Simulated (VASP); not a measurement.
Zr:

```
CELL_PARAMETERS angstrom
3.23200 0.00000 0.00000
-1.61600 2.79899 0.00000
0.00000 0.00000 5.14700
ATOMIC_POSITIONS crystal
Zr 0.33333 0.66667 0.25000
Zr 0.66667 0.33333 0.75000
```

Base run:

| Property | Result |
| --- | --- |
| Program | VASP 6.6.1 |
| Functional | BLYP |
| Potentials or basis | VASP PAW PBE potentials, release 64 (Zr_sv) |
| Cutoff | 500 eV |
| k mesh | 10 × 10 × 6 |
| Occupations | fermi-dirac, width 0.15 eV |
| Spin | no spin polarisation |

Its results: band gap on the k mesh zero (bands 12 and 13 overlap by 1.00 eV); pressure 3.9 GPa.

**Question.** The run is repeated on the same cell with these changes: functional from BLYP to r2SCAN; cutoff from 500 eV to 550 eV. What comes out?

**Answer.** Band gap on the k mesh zero (bands 12 and 13 overlap by 1.15 eV); pressure 1.0 GPa.

Caveats: the PAW data sets were made with another functional, which shifts forces and pressure a little; the cell stands under pressure (at least some runs).

Wall time of the runs with 2 atoms in the input: BLYP single point, 36 s; r2SCAN single point, 3.3 min. They ran on one MPI rank of Intel Xeon 8481C. Launch command: `mpirun -np 1 vasp_std > vasp.out`. This isn't a like-for-like benchmark. The hosts were shared, so the times are rough.
